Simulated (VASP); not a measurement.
Set up this calculation in VASP 6.6.1, as the native input.

```yaml
Task: single point
Functional: PBE
Potentials_or_basis: VASP PAW PBE potentials, release 64 (Zr_sv, O)
Cutoff: 600 eV
k_mesh: 6 × 6 × 2
Occupations: gaussian, width 0.02 eV
Spin: no spin polarisation
Dipole_correction: no
Further_INCAR_settings: ALGO = Normal; EDIFF = 1e-06; NBANDS = 60
```

The structure of ZrO2 lies in POSCAR:

```
ZrO2
1.0
    4.1521345548      0.0000000000      0.0000000000
    0.0000000000      4.1521345548      0.0000000000
    0.0000000000      0.0000000000     11.0832219004
Zr O
4 8
Direct
    0.0000000000      0.0000000000      0.0000000000
    0.0000000000      0.5000000000      0.2500000000
    0.5000000000      0.5000000000      0.5000000000
    0.5000000000      0.0000000000      0.7500000000
    0.5000000000      0.5000000000      0.3012273367
    0.0000000000      0.0000000000      0.1987726633
    0.0000000000      0.5000000000      0.4487726633
    0.0000000000      0.5000000000      0.0512273367
    0.0000000000      0.0000000000      0.8012273367
    0.5000000000      0.5000000000      0.6987726633
    0.5000000000      0.0000000000      0.9487726633
    0.5000000000      0.0000000000      0.5512273367
```

This cell differs from its parent crystal: equal strain along all axes, cell held: +3.0 %, then relaxed in part.

The input as run:

INCAR

```
PREC     = Accurate       # precision mode
ENCUT    = 600            # plane-wave cutoff, eV
EDIFF    = 1E-6           # SCF threshold, eV
ISMEAR   = 0              # smearing method
SIGMA    = 0.02           # smearing width, eV
LREAL    = F              # projectors in reciprocal space
LASPH    = T              # aspherical terms in the spheres
NELM     = 120            # most SCF steps
ALGO     = Normal         # electronic algorithm
ISIF     = 2              # what is computed and relaxed
LWAVE    = F              # write WAVECAR
LCHARG   = F              # write CHGCAR
GGA      = PE             # functional
NBANDS   = 60             # bands
GGA_COMPAT= F
```

KPOINTS

```
regular mesh
0
Gamma
  6 6 2
```

Potentials or basis: VASP PAW PBE potentials, release 64 (Zr_sv, O).

Command:

```console
$ cat potpaw_PBE.64/Zr_sv/POTCAR potpaw_PBE.64/O/POTCAR > POTCAR
$ mpirun -np 1 vasp_std > vasp.out
```

It gave:

```json
{
  "Pressure": "-12.7 GPa",
  "Largest force": "0.005 eV/Å",
  "Band gap on the k mesh": "3.61 eV"
}
```

Caveat: the cell differs from its parent crystal (equal strain along all axes, cell held: +3.0 %, then relaxed in part); the cell stands under tension.

It took 8.6 min on 1 thread of Intel Xeon 8259CL, on a shared host, peak memory 0.44 GiB.
